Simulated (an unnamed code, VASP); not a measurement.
TiO2 in VASP and in the unnamed code

Contents of INCAR:

```
SYSTEM = TiO2
ALGO = Normal
EDIFF = 1E-7
ENCUT = 520
GGA = PE
ISIF = 2
ISMEAR = 0
LASPH = .TRUE.
LCHARG = .FALSE.
LDAU = .TRUE.
LDAUJ = 0 0
LDAUL = 2 -1
LDAUPRINT = 1
LDAUTYPE = 2
LDAUU = 4 0
LMAXMIX = 4
LREAL = .FALSE.
LWAVE = .FALSE.
NBANDS = 33
NELM = 150
PREC = Accurate
SIGMA = 0.05
```

Contents of KPOINTS:

```
k-points
0
G
  6 6 6
  0 0 0
```

File POSCAR:

```
TiO2
1.0
    2.6992577421     -2.6993327510     -0.0201419663
    2.6992577421      2.6993327510     -0.0201419663
   -2.6626393613      0.0000000000      4.9098560589
Ti O
2 4
Direct
    0.1250069486      0.8749930514      0.2500000000
    0.8749930514      0.1250069486      0.7500000000
    0.3455605588      0.0955838341      0.6911308395
    0.6544394412      0.9044161659      0.3088691605
    0.9044161659      0.6544394412      0.8088691605
    0.0955838341      0.3455605588      0.1911308395
```

Input for the unnamed code:

```yaml
crystal:
  lattice:
    - [2.6992577421, -2.699332751, -0.0201419663]
    - [2.6992577421, 2.699332751, -0.0201419663]
    - [-2.6626393613, 0.0, 4.9098560589]
  atoms:
    - { symbol: Ti, position: [0.1250069486, 0.8749930514, 0.25] }
    - { symbol: Ti, position: [0.8749930514, 0.1250069486, 0.75] }
    - { symbol: O, position: [0.3455605588, 0.0955838341, 0.6911308395] }
    - { symbol: O, position: [0.6544394412, 0.9044161659, 0.3088691605] }
    - { symbol: O, position: [0.9044161659, 0.6544394412, 0.8088691605] }
    - { symbol: O, position: [0.0955838341, 0.3455605588, 0.1911308395] }
basis:
  ecutwfc: 520.0
kpoints:
  mp_grid: { grid: [6, 6, 6] }
hamiltonian:
  xc: pbe
  pseudopotentials: { kind: paw, paw: { folder: soft_1 } }
  hubbard: { sites: [{ species: Ti, l: d, u_eff: 4.0 }] }
scf:
  occupations: { method: gaussian, width: 0.05 }
output:
  forces: true
  stress: true
  eigenvalues: true
  write_density: true
  write_potential: true
  elf: true
  volumetric_format: npy
```

Alike in both runs: task single point; functional PBE; k mesh 6 × 6 × 6; occupations gaussian, width 0.05 eV; no spin polarisation; Hubbard terms Ti d U = 4.0 eV.

|  | VASP | unnamed code |
| --- | --- | --- |
| version | VASP 6.6.1 | unnamed code |
| potentials or method | VASP PAW PBE potentials, release 64 (Ti_sv, O) | scalar-relativistic, plane waves, PAW |
| plane-wave cutoff (eV) | 520 | 520 |
| valence electrons in the cell | 48 | 48 |

|  | VASP | unnamed code | unnamed code less VASP |
| --- | --- | --- | --- |
| gap on the k mesh at the Fermi level (eV) | 2.12 | 2.04 | -0.081 |
| least direct gap on the mesh (eV) | 2.80 | 2.72 | -0.086 |
| pressure (GPa) | -0.1 | -4.0 | -3.94 |
| traceless stress, the component that is largest in VASP (GPa) | -13.02 | -10.89 | +2.125 |
| rms of the force components (eV/Å) | 0.685 | 0.719 | +0.0340 |

The programs project onto different local orbitals, so the same U acts differently, and such runs can settle in different states. Atom by atom the forces differ by 0.034 eV/Å (rms over components).

Run times:

|  | VASP | unnamed code |
| --- | --- | --- |
| wall time | not given | 9.6 s |
| run on | 1 core | 4 threads |
| processor | Intel Xeon 8259CL | Arm Neoverse N1 |
| launch command | `mpirun -np 1 vasp_std > vasp.out` | `dft run input.yaml --threads 4 --pin off --max-ram 8192MiB --backend cpu --events-out ev --progress --plain --runs-dir out` |

Each time is that of a single run on a host shared with other jobs, which can slow it. A run may also have computed things that aren't shown. The unnamed code was a development build.
